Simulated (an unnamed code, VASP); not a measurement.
## One calculation of HfTi2Si2, two programs

```
CELL_PARAMETERS angstrom
5.09843 0.00000 0.00000
0.00000 5.09843 0.00000
0.00000 0.00000 5.06909
ATOMIC_POSITIONS crystal
Hf 0.00000 0.00000 0.00000
Ti 0.00000 0.50000 0.00000
Ti 0.50000 0.00000 0.00000
Si 0.50000 0.50000 0.00000
Si 0.00000 0.00000 0.50000
```

Alike in both runs: task relaxation of cell and atoms; functional PBE; k mesh 8 × 8 × 8; occupations gaussian, width 0.1 eV; no spin polarisation.

|  | VASP | unnamed code |
| --- | --- | --- |
| version | VASP 6.6.1 | unnamed code |
| potentials or method | VASP PAW PBE potentials, release 64 (Hf_pv, Ti_sv, Si) | scalar-relativistic, plane waves, PAW |
| plane-wave cutoff (eV) | 600 | 420 |
| valence electrons in the cell | 42 | 58 |

|  | VASP | unnamed code | unnamed code less VASP |
| --- | --- | --- | --- |
| gap on the k mesh at the Fermi level, each at its own relaxed structure (eV) | none | none | - |
| relaxed volume (Å³/atom) | 26.51 | 26.51 | -0.001 |
| relaxed length of the cell vector where the two differ most in proportion (Å) | 5.070 | 5.064 | -0.0059 |

A gap of «none» marks a metal or a gap that the smearing closes. VASP's potentials hold 42 valence electrons a cell and the unnamed code's 58, so a difference there can come from the potentials and not from the codes.

Neither program's run includes spin-orbit coupling.

Time and hardware:

- unnamed code: 89 s of wall time on 1 thread of an Arm Neoverse V2, started by `dft run input.yaml --threads 1 --pin off --max-ram 2560MiB --backend cpu --events-out ev --progress --plain --runs-dir out`.

Each run was timed once on a host shared with other jobs, which can slow it. The unnamed code's time covers its whole relaxation, of 4 steps. The unnamed code was a development build.
